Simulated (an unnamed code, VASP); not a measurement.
MnO2: VASP beside the unnamed code

```
CELL_PARAMETERS angstrom
2.87550 0.00000 0.00000
-1.43775 2.49025 0.00000
0.00000 0.00000 4.63185
ATOMIC_POSITIONS crystal
Mn 0.00000 0.00000 0.50000
O 0.33333 0.66667 0.70629
O 0.66667 0.33333 0.29371
```

Alike in both runs: task single point; functional r2SCAN; k mesh 11 × 11 × 6; occupations fermi-dirac, width 0.05 eV; collinear spin.

|  | VASP | unnamed code |
| --- | --- | --- |
| version | VASP 6.6.1 | unnamed code |
| potentials or method | VASP PAW PBE potentials, release 64 (Mn_sv, O) | unnamed-code PAW |
| plane-wave cutoff (eV) | 770 | 500 |
| valence electrons in the cell | 27 | 27 |

```tsv
	VASP	unnamed code	unnamed code less VASP
gap on the k mesh at the Fermi level (eV)	1.99	1.99	+0.004
least direct gap on the mesh (eV)	2.09	2.09	+0.007
pressure (GPa)	-4.6	-4.6	-0.01
traceless stress, the component that is largest in VASP (GPa)	1.23	1.52	+0.290
rms of the force components (eV/Å)	0.175	0.169	-0.0056
net moment per atom (μB)	1.00	1.00	0.000
size of the moment on the site where the two differ most (μB)	2.85	2.62	-0.232
```

VASP's potentials were made for PBE, not for r2SCAN. Site moments also hang on the region over which each program counts them. Atom by atom the forces differ by 0.006 eV/Å (rms over components). The functional is the same, so the differences come from potentials, cutoffs and numerics.

Noted on the unnamed code's run: the magnetic or orbital state may not be the lowest; odd divisions of the mesh miss points on the zone boundary, where band edges often lie, so the gap on the mesh can be too wide.

Run times:

- unnamed code: 17 s of wall time on 1 thread of an Intel Xeon at 2.3 GHz, started by `dft run input.yaml --threads 1 --pin off --max-ram 3584MiB --backend cpu --events-out ev --progress --plain --runs-dir out`.

Each time is that of a single run on a host shared with other jobs, which can slow it. A run may also have computed things that aren't shown. The unnamed code was a development build. These times show the scale of the cost.
